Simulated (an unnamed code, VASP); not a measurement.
This is a calculation of AlFe3 for the unnamed code.

The input input.yaml:

```yaml
crystal:
  lattice:
    - [0.0, 2.9251352188, 2.9251352188]
    - [2.9251352188, 0.0, 2.9251352188]
    - [2.9251352188, 2.9251352188, 0.0]
  atoms:
    - { symbol: Fe, position: [0.75, 0.75, 0.75], spin: 3.0 }
    - { symbol: Fe, position: [0.25, 0.25, 0.25], spin: 3.0 }
    - { symbol: Fe, position: [0.5, 0.5, 0.5], spin: 3.0 }
    - { symbol: Al, position: [0.0, 0.0, 0.0] }
kpoints:
  mp_grid: { grid: [8, 8, 8] }
scf:
  occupations: { method: fermi_dirac, width: 0.05 }
hamiltonian:
  xc: pbesol
  pseudopotentials: { kind: all_electron, lapw: { basis_error: 0.001 } }
magnetization:
  spin_polarized: true
output:
  forces: true
  stress: true
  eigenvalues: true
```

Potentials or basis: all-electron LAPW, scalar-relativistic.

The run is started by

```bash
$ dft run input.yaml --threads 4 --pin off --max-ram 12288MiB --backend cpu --events-out ev --progress --plain --runs-dir out
```

Task: Set up the same calculation for VASP 6.6.1. Potentials there: VASP PAW PBE potentials, release 64 (Fe, Al).

Result: As run (the cutoff follows the program's own potentials):

File INCAR:

```
SYSTEM = AlFe3
PREC = Accurate
ENCUT = 520
EDIFF = 1E-6
ISMEAR = -1
SIGMA = 0.05
LREAL = .False.
LASPH = .True.
NELM = 150
ALGO = Normal
ISIF = 2
LWAVE = .False.
LCHARG = .False.
ISPIN = 2
MAGMOM = 3 3 3 0
LORBIT = 11
LMAXMIX = 4
GGA = PS
NBANDS = 26
```

The input KPOINTS:

```
Automatic mesh
0
Gamma
  8 8 8
  0 0 0
```

Contents of POSCAR:

```
AlFe3
1.0
    0.0000000000      2.9251352188      2.9251352188
    2.9251352188      0.0000000000      2.9251352188
    2.9251352188      2.9251352188      0.0000000000
Fe Al
3 1
Direct
    0.7500000000      0.7500000000      0.7500000000
    0.2500000000      0.2500000000      0.2500000000
    0.5000000000      0.5000000000      0.5000000000
    0.0000000000      0.0000000000      0.0000000000
```

Potentials or basis: VASP PAW PBE potentials, release 64 (Fe, Al).

Run with:

```bash
$ cat potpaw_PBE.64/Fe/POTCAR potpaw_PBE.64/Al/POTCAR > POTCAR
$ mpirun -np 1 vasp_std > vasp.out
```

Both were run:

|  | VASP | unnamed code | unnamed code less VASP |
| --- | --- | --- | --- |
| gap on the k mesh at the Fermi level (eV) | none | none | - |
| pressure (GPa) | -14.7 | -15.0 | -0.27 |
| net moment per atom (μB) | 1.56 | 1.55 | -0.001 |
| size of the moment on the site where the two differ most (μB) | 0.06 | 0.12 | +0.057 |

VASP's potentials were made for PBE, not for PBEsol. Site moments also hang on the region over which each program counts them. A gap of «none» marks a metal or a gap that the smearing closes. The unnamed code ran all-electron here, and VASP with PAW potentials.

Run times:

- unnamed code: 20 s of wall time on 4 threads of an Arm Neoverse V1, started by `dft run input.yaml --threads 4 --pin off --max-ram 12288MiB --backend cpu --events-out ev --progress --plain --runs-dir out`.

Each time is that of a single run on a shared host, so it is rough. A time includes anything else that the run computed. The unnamed code was a development build. These times show the scale of the cost.
